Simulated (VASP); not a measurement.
# Ba2In2SbH3 (I4/mmm) in VASP: single point with PBE

Aim: the single point of Ba2In2SbH3 with PBE.

Program: VASP 6.6.1. These are calculated values, not measurements. Logs are shortened: lines on timing, memory, paths and dates and some standing lists are left out, and cuts for length are marked.

## (1) The cell of the first run

The structure is tetragonal, space group I4/mmm (No. 139). The conventional cell has a = 7.412 Å, b = 7.412 Å, c = 9.668 Å, α = 90.00°, β = 90.00°, γ = 90.00°. Ba (site symmetry -4m2) has 2 H at 2.42 Å within 3.2 Å. In (site symmetry 4mm) has 1 H at 1.98 Å within 2.6 Å. Sb (site symmetry 4/mmm) has 2 In at 2.86 Å and 4 H at 3.71 Å within 3.8 Å. H (site symmetry mmm) has 2 Ba at 2.42 Å within 3.2 Å. H (site symmetry 4/mmm) has 2 In at 1.98 Å within 2.6 Å.

The cell was generated, and may not be a known phase.

## (2) Single point, PBE

INCAR reads:

```
SYSTEM = Ba2In2SbH3
  PREC = Accurate
  ENCUT = 500
  EDIFF = 1E-6
  ISMEAR = 0
  SIGMA = 0.15
  LREAL = .FALSE.
  LASPH = .TRUE.
  NELM = 120
  ALGO = Normal
  ISIF = 2
  LWAVE = .FALSE.
  LCHARG = .FALSE.
  GGA = PE
  NBANDS = 37
  GGA_COMPAT = .FALSE.
```

KPOINTS reads:

```
Automatic mesh
0
G
  3 3 3
  0 0 0
```

POSCAR reads:

```
Ba2In2SbH3
1.0
   -3.7058852044      3.7058852044      4.8341632549
    3.7058852044     -3.7058852044      4.8341632549
    3.7058852044      3.7058852044     -4.8341632549
Ba In Sb H
2 2 1 3
Direct
    0.7500000000      0.2500000000      0.5000000000
    0.2500000000      0.7500000000      0.5000000000
    0.2955248425      0.2955248425      0.0000000000
    0.7044751575      0.7044751575      0.0000000000
    0.0000000000      0.0000000000      0.0000000000
    0.5000000000      0.0000000000      0.5000000000
    0.0000000000      0.5000000000      0.5000000000
    0.5000000000      0.5000000000      0.0000000000
```

Potentials or basis: VASP PAW PBE potentials, release 64 (Ba_sv, In_d, Sb, H).

On the command line:

```bash
> cat potpaw_PBE.64/Ba_sv/POTCAR potpaw_PBE.64/In_d/POTCAR potpaw_PBE.64/Sb/POTCAR potpaw_PBE.64/H/POTCAR > POTCAR
> mpirun -np 1 vasp_std > vasp.out
```

OUTCAR:

```text
SYSTEM = Ba2In2SbH3
   PREC = Accurate
   ENCUT = 500
   EDIFF = 1E-6
   ISMEAR = 0
   LREAL = .FALSE.
   LASPH = .TRUE.
   NELM = 120
   ISIF = 2
   GGA = PE

 ion  position               nearest neighbor table
   1  0.750  0.250  0.500-   6 2.42   7 2.42   3 3.73   4 3.73   3 3.73   4 3.73
   2  0.250  0.750  0.500-   6 2.42   7 2.42   3 3.73   4 3.73   3 3.73   4 3.73
   3  0.296  0.296  0.000-   8 1.98   5 2.86   1 3.73   2 3.73   2 3.73   1 3.73   4 3.95
   4  0.704  0.704  0.000-   8 1.98   5 2.86   2 3.73   1 3.73   1 3.73   2 3.73   3 3.95
   5  0.000  0.000  0.000-   3 2.86   4 2.86
   6  0.500  0.000  0.500-   1 2.42   2 2.42
   7  0.000  0.500  0.500-   1 2.42   2 2.42
   8  0.500  0.500  0.000-   3 1.98   4 1.98

  LATTYP: Found a body centered tetragonal cell.
 ALAT       =     7.4117704088
 C/A-ratio  =     1.3044557476

  Lattice vectors:

 A1 = (  -3.7058852044,   3.7058852044,   4.8341632549)
 A2 = (   3.7058852044,  -3.7058852044,   4.8341632549)
 A3 = (   3.7058852044,   3.7058852044,  -4.8341632549)

Analysis of symmetry for initial positions (statically):
=====================================================================
 Subroutine PRICEL returns:
 Original cell was already a primitive cell.

 Routine SETGRP: Setting up the symmetry group for a
 body centered tetragonal supercell.

 Subroutine GETGRP returns: Found 16 space group operations
 (whereof 16 operations were pure point group operations)
 out of a pool of 16 trial point group operations.

The static configuration has the point symmetry D_4h.

Analysis of symmetry for dynamics (positions and initial velocities):
=====================================================================
 Subroutine PRICEL returns:
 Original cell was already a primitive cell.

 Routine SETGRP: Setting up the symmetry group for a
 body centered tetragonal supercell.

 Subroutine GETGRP returns: Found 16 space group operations
 (whereof 16 operations were pure point group operations)
 out of a pool of 16 trial point group operations.

The dynamic configuration has the point symmetry D_4h.

 Subroutine INISYM returns: Found 16 space group operations
 (whereof 16 operations are pure point group operations),
 and found     1 'primitive' translations

----------------------------------------------------------------------------------------

                                     Primitive cell

  volume of cell :     265.5616

  direct lattice vectors                    reciprocal lattice vectors
    -3.705885204  3.705885204  4.834163255     0.000000000  0.134920531  0.103430516
     3.705885204 -3.705885204  4.834163255     0.134920531  0.000000000  0.103430516
     3.705885204  3.705885204 -4.834163255     0.134920531  0.134920531  0.000000000

  length of vectors
     7.129958252  7.129958252  7.129958252     0.170004180  0.170004180  0.190806445

  position of ions in fractional coordinates (direct lattice)
     0.750000000  0.250000000  0.500000000
     0.250000000  0.750000000  0.500000000
     0.295524843  0.295524843  0.000000000
     0.704475157  0.704475157  0.000000000
     0.000000000  0.000000000  0.000000000
     0.500000000  0.000000000  0.500000000
     0.000000000  0.500000000  0.500000000
     0.500000000  0.500000000  0.000000000

  ion indices of the primitive-cell ions
   primitive index   ion index
                 1           1
                 2           2
                 3           3
                 4           4
                 5           5
                 6           6
                 7           7
                 8           8

----------------------------------------------------------------------------------------

 KPOINTS: Automatic mesh

Automatic generation of k-mesh.
 Grid dimensions read from file:
 generate k-points for:    3    3    3

 Generating k-lattice:

  Cartesian coordinates                     Fractional coordinates (reciprocal lattice)
     0.000000000  0.044973510  0.034476839     0.333333333  0.000000000 -0.000000000
     0.044973510  0.000000000  0.034476839     0.000000000  0.333333333 -0.000000000
     0.044973510  0.044973510  0.000000000     0.000000000  0.000000000  0.333333333

  Length of vectors
     0.056668060  0.056668060  0.063602148

  Shift w.r.t. Gamma in fractional coordinates (k-lattice)
     0.000000000  0.000000000  0.000000000

 Subroutine IBZKPT returns following result:
 ===========================================

 Found      6 irreducible k-points:

 Following reciprocal coordinates:
            Coordinates               Weight
  0.000000  0.000000  0.000000      1.000000
  0.333333 -0.000000  0.000000      8.000000
  0.333333  0.333333  0.000000      8.000000
 -0.333333  0.333333  0.000000      4.000000
 -0.333333  0.333333  0.333333      4.000000
 -0.333333 -0.333333  0.333333      2.000000
   k-points           NKPTS =      6   k-points in BZ     NKDIM =      6   number of bands    NBANDS=     37
   number of dos      NEDOS =    301   number of ions     NIONS =      8
   total plane-waves  NPLWV = 157464
   dimension x,y,z NGX =    54 NGY =   54 NGZ =   54
   dimension x,y,z NGXF=   108 NGYF=  108 NGZF=  108
   ions per type =               2   2   1   3
   NGX,Y,Z   is equivalent  to a cutoff of  12.59, 12.59, 12.59 a.u.
   NGXF,Y,Z  is equivalent  to a cutoff of  25.18, 25.18, 25.18 a.u.
 SYSTEM =  Ba2In2SbH3
   PREC   = accura    normal or accurate (medium, high low for compatibility)
   ISTART =      0    job   : 0-new  1-cont  2-samecut
   ICHARG =      2    charge: 1-file 2-atom 10-const
   ISPIN  =      1    spin polarized calculation?
   LNONCOLLINEAR =      F non collinear calculations
   LSORBIT =      F    spin-orbit coupling
   LASPH  =      T    aspherical Exc in radial PAW
   ENCUT  =  500.0 eV  36.75 Ry    6.06 a.u.  13.00 13.00 13.00*2*pi/ulx,y,z
   NELM   =    120;   NELMIN=  2; NELMDL= -5     # of ELM steps
   EDIFF  = 0.1E-05   stopping-criterion for ELM
   LREAL  =      F    real-space projection
   EDIFFG = 0.1E-04   stopping-criterion for IOM
   NSW    =      0    number of steps for IOM
   IBRION =     -1    ionic relax: 0-MD 1-quasi-New 2-CG
   NFREE  =      0    steps in history (QN), initial steepest desc. (CG)
   ISIF   =      2    stress and relaxation
   ISYM   =      2    0-nonsym 1-usesym 2-fastsym
   POTIM  = 0.5000    time-step for ionic-motion
   TEBEG  =    0.0;   TEEND  =   0.0 temperature during run
   PSTRESS=    0.0 pullay stress
   NELECT =      54.0000    total number of electrons
   NUPDOWN=      -1.0000    fix difference up-down
   EMIN   =  10.00;   EMAX   =-10.00  energy-range for DOS
   EFERMI =   0.00;   METHOD = LEGACY
   ISMEAR =     0;   SIGMA  =   0.15  broadening in eV -4-tet -1-fermi 0-gaus
   EFERMI_NEDOS =   21; number of points for ismear=-14 and -15
   IALGO  =     38    algorithm
   IMIX   =      4    mixing-type and parameters
     AMIX     =   0.40;   BMIX     =  1.00
     AMIX_MAG =   1.60;   BMIX_MAG =  1.00
  volume/ion in A,a.u.               =      33.20       224.01
  Fermi-wavevector in a.u.,A,eV,Ry     =   0.962685  1.819211 12.609376  0.926763
  Thomas-Fermi vector in A             =   2.092166
   LORBIT       =      0    0 simple, 1 ext, 2 COOP (PROOUT), +10 PAW based schemes
   GGA     = PE    functional components
   LHFCALC =     F    Hartree Fock is set to
   AEXX    =    0.0000 exact exchange contribution
   IVDW    =     0    specifies the selected vdW correction
   LEPSILON=     F    determine dielectric tensor
   LRPA    =     F    only Hartree local field effects (RPA)
 non-spin polarized calculation
 Gauss-broadening in eV      SIGMA  =   0.15
  energy-cutoff  :      500.00
  volume of cell :      265.56
 maximum number of plane-waves:      6764
 NGX is ok and might be reduce to    54

 number of electron      53.9999989 magnetization

 Free energy of the ion-electron system (eV)
  ---------------------------------------------------
  ext. energy  EPLUGINS =         0.00000000
  ---------------------------------------------------
  free energy    TOTEN  =       -22.13891024 eV

  energy without entropy =      -22.11348790  energy(sigma->0) =      -22.12619907

 E-fermi :   1.8090     XC(G=0):  -7.5747

 val. band max:        1.7409366013   @ k =   0.3333  -0.0000   0.0000
 cond. band min:       2.0424585171   @ k =   0.3333   0.3333   0.0000
 fundamental gap:      0.3015219158
 Fermi energy:         1.8089621847

 k-point     1 :       0.0000    0.0000    0.0000
  band No.  band energies     occupation
      1     -26.0609      2.00000
      2     -26.0502      2.00000
      3     -12.7901      2.00000
      4     -12.7438      2.00000
      5     -12.7401      2.00000
      6     -12.7219      2.00000
[... 29 lines left out ...]
     36       5.8849      0.00000
     37       5.8850      0.00000

 k-point     2 :       0.3333   -0.0000    0.0000
  band No.  band energies     occupation
      1     -26.0581      2.00000
      2     -26.0528      2.00000
      3     -12.7850      2.00000
      4     -12.7524      2.00000
      5     -12.7513      2.00000
      6     -12.7208      2.00000
[... 29 lines left out ...]
     36       5.4671      0.00000
     37       5.8322      0.00000

 k-point     3 :       0.3333    0.3333    0.0000
  band No.  band energies     occupation
      1     -26.0568      2.00000
      2     -26.0540      2.00000
      3     -12.7869      2.00000
      4     -12.7621      2.00000
      5     -12.7609      2.00000
      6     -12.7207      2.00000
[... 29 lines left out ...]
     36       5.4223      0.00000
     37       5.7261      0.00000

 k-point     4 :      -0.3333    0.3333    0.0000
  band No.  band energies     occupation
      1     -26.0595      2.00000
      2     -26.0514      2.00000
      3     -12.7943      2.00000
      4     -12.7625      2.00000
      5     -12.7606      2.00000
      6     -12.7208      2.00000
[... 29 lines left out ...]
     36       5.9775      0.00000
     37       6.0504      0.00000

 k-point     5 :      -0.3333    0.3333    0.3333
  band No.  band energies     occupation
      1     -26.0583      2.00000
      2     -26.0527      2.00000
      3     -12.7928      2.00000
      4     -12.7521      2.00000
      5     -12.7516      2.00000
      6     -12.7199      2.00000
[... 29 lines left out ...]
     36       5.3466      0.00000
     37       5.7469      0.00000

 k-point     6 :      -0.3333   -0.3333    0.3333
  band No.  band energies     occupation
      1     -26.0557      2.00000
      2     -26.0554      2.00000
      3     -12.7822      2.00000
      4     -12.7429      2.00000
      5     -12.7408      2.00000
      6     -12.7211      2.00000
[... 29 lines left out ...]
     36       5.0562      0.00000
     37       5.4646      0.00000

------------------------ aborting loop because EDIFF is reached ----------------------------------------

  FORCE on cell =-STRESS in cart. coord.  units (eV):
  Direction    XX          YY          ZZ          XY          YZ          ZX
  --------------------------------------------------------------------------------------
  -------------------------------------------------------------------------------------
  Total        0.1940801      0.1940801      1.0845385      0.0000000      0.0000000      0.0000000
  in kB        1.1709176      1.1709176      6.5432018      0.0000000      0.0000000      0.0000000
  external PRESSURE =       2.9616790 kB  Pullay stress =       0.0000000 kB

 VOLUME and BASIS-vectors are now :
 -----------------------------------------------------------------------------
  energy-cutoff  :      500.00
  volume of cell :      265.56
      direct lattice vectors                 reciprocal lattice vectors
    -3.705885204  3.705885204  4.834163255     0.000000000  0.134920531  0.103430516
     3.705885204 -3.705885204  4.834163255     0.134920531  0.000000000  0.103430516
     3.705885204  3.705885204 -4.834163255     0.134920531  0.134920531  0.000000000

 POSITION                                       TOTAL-FORCE (eV/Angst)
 -----------------------------------------------------------------------------------
     -0.00000      3.70589      2.41708        -0.000000     -0.000000      0.000000
      3.70589     -0.00000      2.41708        -0.000000     -0.000000      0.000000
      0.00000      0.00000      2.85723         0.000000      0.000000     -0.005382
      0.00000      0.00000      6.81110         0.000000      0.000000      0.005382
      0.00000      0.00000      0.00000        -0.000000     -0.000000      0.000000
      0.00000      3.70589      0.00000        -0.000000     -0.000000      0.000000
      3.70589      0.00000      0.00000        -0.000000     -0.000000      0.000000
      0.00000      0.00000      4.83416        -0.000000     -0.000000      0.000000
 -----------------------------------------------------------------------------------
    total drift:                               -0.000000     -0.000000      0.000000

  FREE ENERGIE OF THE ION-ELECTRON SYSTEM (eV)
  ---------------------------------------------------
  free  energy   TOTEN  =       -22.1389102403 eV

  energy  without entropy=      -22.1134878969  energy(sigma->0) =      -22.12619907
```

It took 96 s on 1 thread of Intel Xeon (Emerald Rapids), shared host; peak memory 0.43 GiB.

What came out:

```yaml
Free_energy: -22.1389 eV
Pressure: 0.3 GPa
Largest_force: 0.005 eV/Å
Band_gap_on_the_k_mesh: zero (bands 27 and 28 overlap by 1.11 eV)
```

Forces on the atoms (eV/Å):
```
Ba   0.000  0.000  0.000
Ba   0.000  0.000  0.000
In   0.000  0.000 -0.005
In   0.000  0.000  0.005
Sb   0.000  0.000  0.000
H    0.000  0.000  0.000
H    0.000  0.000  0.000
H    0.000  0.000  0.000
```

Stress tensor (GPa, compression positive):
```
0.12 0.00 0.00
0.00 0.12 0.00
0.00 0.00 0.65
```

Levels at points of the mesh, in eV from the Fermi level:
| k point | band 23 | band 24 | band 25 | band 26 | band 27 | band 28 | band 29 | band 30 | band 31 | band 32 |
| --- | --- | --- | --- | --- | --- | --- | --- | --- | --- | --- |
| (0.00, 0.00, 0.00) | -1.29 | -0.96 | -0.96 | -0.46 | -0.36 | 0.64 | 0.64 | 0.88 | 0.88 | 1.24 |

Caveat: spin-orbit coupling is left out, which moves the levels of the heavy elements.

The gap in the log of VASP goes by the Fermi energy; the results here count the filled bands.